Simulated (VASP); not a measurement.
A run of VASP 6.6.1:

The input INCAR:

```
PREC = Accurate ; ENCUT = 750
EDIFF = 1E-7 ; ISMEAR = -1
SIGMA = 0.1 ; LREAL = False
LASPH = True ; NELM = 120
ALGO = Normal ; ISIF = 3
LWAVE = False ; LCHARG = False
GGA = PE ; IBRION = 2
NSW = 100 ; EDIFFG = -0.03
GGA_COMPAT = False ; NELMIN = 4
```

KPOINTS

```
regular mesh
0
Gamma
  5 5 5
```

POSCAR

```
Li3V3Sb2
1.0
    5.2524010000      0.0000000000      0.0000000000
   -2.6262000000      4.5487160000      0.0000000000
   -2.6262000000      1.5162390000      6.0789290000
V Li Sb
3 3 2
Direct
    0.5000000000      0.5000000000      0.5000000000
    0.0807000000      0.9193000000      0.2421000000
    0.9193000000      0.0807000000      0.7579000000
    0.5000000000      0.0000000000      0.0000000000
    0.0000000000      0.5000000000      0.0000000000
    0.5000000000      0.5000000000      0.0000000000
    0.2423000000      0.7577000000      0.7269000000
    0.7577000000      0.2423000000      0.2731000000
```

Potentials or basis: VASP PAW PBE potentials, release 64 (V_sv, Li_sv, Sb).

Run with:

```bash
$ cat potpaw_PBE.64/V_sv/POTCAR potpaw_PBE.64/Li_sv/POTCAR potpaw_PBE.64/Sb/POTCAR > POTCAR
$ mpirun -np 1 vasp_std > vasp.out
```

Hardware: 1 thread of Oxide Virtual Turin-like Processor, on a shared host.

**Question.** Estimate the wall time of this run.

**Answer.** Run time: 60 min on 1 thread of Oxide Virtual Turin-like Processor, with other jobs on the host, peak memory 0.48 GiB. Counts: scf iterations 217, k points 19, ion steps 18.
